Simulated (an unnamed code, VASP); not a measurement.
**SnO2: VASP beside the unnamed code**

The input POSCAR:

```
SnO2
1.0
    1.6817767982      0.9709742872      4.4165451773
   -1.6817767982      0.9709742872      4.4165451773
    0.0000000000     -1.9419485744      4.4165451773
Sn O
1 2
Direct
    0.5000000000      0.5000000000      0.5000000000
    0.2371700000      0.2371700000      0.2371700000
    0.7628300000      0.7628300000      0.7628300000
```

The input INCAR.step1:

```
PREC     = Accurate       # precision mode
ENCUT    = 520            # plane-wave cutoff, eV
ISMEAR   = 0              # smearing method
SIGMA    = 0.05           # smearing width, eV
LREAL    = F              # projectors in reciprocal space
LASPH    = T              # aspherical terms in the spheres
NELM     = 100            # most SCF steps
NBANDS   = 20             # bands
GGA      = PE             # functional
ALGO     = Normal         # electronic algorithm
EDIFF    = 1E-4           # SCF threshold, eV
LWAVE    = T              # write WAVECAR
LCHARG   = F              # write CHGCAR
```

The input INCAR.step2:

```
PREC     = Accurate       # precision mode
ENCUT    = 520            # plane-wave cutoff, eV
EDIFF    = 1E-7           # SCF threshold, eV
ISMEAR   = 0              # smearing method
SIGMA    = 0.05           # smearing width, eV
LREAL    = F              # projectors in reciprocal space
LASPH    = T              # aspherical terms in the spheres
NELM     = 100            # most SCF steps
ALGO     = Normal         # electronic algorithm
ISIF     = 2              # what is computed and relaxed
LWAVE    = F              # write WAVECAR
LCHARG   = T              # write CHGCAR
METAGGA  = R2SCAN         # meta-GGA
LMIXTAU  = T            
LELF     = T              # ELF
LVHAR    = T            
NBANDS   = 20             # bands
ISTART   = 1
```

KPOINTS

```
regular mesh
0
Gamma
  12 12 12
```

Input for the unnamed code:

```yaml
crystal:
  lattice:
    - [1.6817767982, 0.9709742872, 4.4165451773]
    - [-1.6817767982, 0.9709742872, 4.4165451773]
    - [0.0, -1.9419485744, 4.4165451773]
  atoms:
    - { symbol: Sn, position: [0.5, 0.5, 0.5] }
    - { symbol: O, position: [0.23717, 0.23717, 0.23717] }
    - { symbol: O, position: [0.76283, 0.76283, 0.76283] }
basis:
  ecutwfc: 500
kpoints:
  mp_grid: { grid: [12, 12, 12] }
hamiltonian:
  xc: r2scan
scf:
  occupations: { method: gaussian, width: 0.05 }
output:
  forces: true
  stress: true
  eigenvalues: true
```

Change from the starting cell: strain +0.040 along x and y, -0.080 along z, atoms carried along.

Alike in both runs: task single point; functional r2SCAN; k mesh 12 × 12 × 12; occupations gaussian, width 0.05 eV; no spin polarisation.

|  | VASP | unnamed code |
| --- | --- | --- |
| version | VASP 6.6.1 | unnamed code |
| potentials or method | VASP PAW PBE potentials, release 64 (Sn_d, O) | scalar-relativistic, plane waves, PAW |
| plane-wave cutoff (eV) | 520 | 500 |
| valence electrons in the cell | 26 | 26 |

|  | VASP | unnamed code | unnamed code less VASP |
| --- | --- | --- | --- |
| gap on the k mesh at the Fermi level (eV) | 1.53 | 1.53 | +0.005 |
| least direct gap on the mesh (eV) | 1.58 | 1.59 | +0.004 |
| pressure (GPa) | -12.7 | -13.5 | -0.77 |
| traceless stress, the component that is largest in VASP (GPa) | 8.73 | 9.32 | +0.586 |
| rms of the force components (eV/Å) | 0.091 | 0.122 | +0.0307 |

VASP's potentials were made for PBE, not for r2SCAN. Atom by atom the forces differ by 0.031 eV/Å (rms over components).

How long it took:

|  | VASP | unnamed code |
| --- | --- | --- |
| wall time | not given | 12 s |
| run on | 1 core | 1 thread |
| processor | Intel Xeon 6975P-C (Granite Rapids) | Intel Xeon at 2.7 GHz |
| launch command | `mpirun -np 1 vasp_std > vasp.out` | `dft run input.yaml --threads 1 --pin off --max-ram 2560MiB --backend cpu --events-out ev --progress --plain --runs-dir out` |

Each run was timed once on a shared host, so it is rough. A time includes anything else that the run computed. The unnamed code was a development build. These times show the scale of the cost.
